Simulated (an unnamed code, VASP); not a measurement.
GaN in VASP and in the unnamed code

```xyz
2
Lattice="0.0000 2.2409 2.2409 2.2409 0.0000 2.2409 2.2409 2.2409 0.0000" Properties=species:S:1:pos:R:3 pbc="T T T"
Ga    0.0000    0.0000    0.0000
N     3.3613    3.3613    3.3613
```

Alike in both runs: task single point; functional r2SCAN; k mesh 10 × 10 × 10; occupations gaussian, width 0.02 eV; no spin polarisation.

```csv
,VASP,unnamed code
version,VASP 6.6.1,unnamed code
potentials or method,"VASP PAW PBE potentials, release 64 (Ga_d, N_h)","scalar-relativistic, plane waves, PAW"
plane-wave cutoff (eV),1460,500
valence electrons in the cell,18,18
```

The unnamed code gave:

```
gap on the k mesh at the Fermi level (eV) : 2.24
least direct gap on the mesh (eV)         : 2.24
pressure (GPa)                            : 2.2
```

Q: What did VASP give for the same quantities?

A: gap on the k mesh at the Fermi level (eV): 2.23; least direct gap on the mesh (eV): 2.23; pressure (GPa): 3.3.

VASP's potentials were made for PBE, not for r2SCAN.

How long it took:

|  | VASP | unnamed code |
| --- | --- | --- |
| wall time | not given | 7.6 s |
| run on | 1 core | 1 thread |
| processor | AMD EPYC 7R13 (Zen 3) | not recorded |
| launch command | `mpirun -np 1 vasp_std > vasp.out` | `dft run input.yaml --threads 1 --pin off --max-ram 1331MiB --backend cpu --events-out ev --progress --plain --runs-dir out` |

Each time is that of a single run on a shared host, so it is rough. A time includes anything else that the run computed. The unnamed code was a development build.
